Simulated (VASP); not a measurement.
Here is a VASP 6.6.1 calculation.

INCAR

```
PREC = Accurate ; ENCUT = 600
EDIFF = 1E-6 ; ISMEAR = 0
SIGMA = 0.01 ; LREAL = False
LASPH = True ; NELM = 120
ALGO = Normal ; ISIF = 2
LWAVE = False ; LCHARG = False
GGA = PS ; NBANDS = 20
GGA_COMPAT = False
```

The input KPOINTS:

```
Automatic mesh
0
Gamma
  4 4 4
```

The input POSCAR:

```
ScAlN2
1.0
    3.0446085499      0.0000000000      0.0000000000
    0.0000000000      3.0446085499      0.0000000000
    0.0000000000      0.0000000000      4.3189807773
Sc N Al
1 2 1
Direct
    0.0000000000      0.0000000000      0.0000000000
    0.0000000000      0.0000000000      0.5000000000
    0.5000000000      0.5000000000      0.0000000000
    0.5000000000      0.5000000000      0.5000000000
```

Potentials or basis: VASP PAW PBE potentials, release 64 (Sc_sv, N, Al).

Run with:

```sh
$ cat potpaw_PBE.64/Sc_sv/POTCAR potpaw_PBE.64/N/POTCAR potpaw_PBE.64/Al/POTCAR > POTCAR
$ mpirun -np 1 vasp_std > vasp.out
```

Task: Predict the band gap on the k mesh.

Result: 0.54 eV.

Task: What does it give for the pressure?

Result: -1.1 GPa.

Stress tensor (GPa, compression positive):
```
-0.84  0.00  0.00
 0.00 -0.84  0.00
 0.00  0.00 -1.72
```

Caveat: the k points lie up to 0.52 Å⁻¹ apart; semilocal functionals underestimate gaps, and a narrow one can read as zero; the PAW data sets were made with another functional, which shifts forces and pressure a little. A k mesh can miss the band edges.

The PBEsol single point behind this (4 atoms in its input) took 16 s (wall time) on one MPI rank of AMD EPYC 7R43 (Zen 3). The host was shared with other jobs.
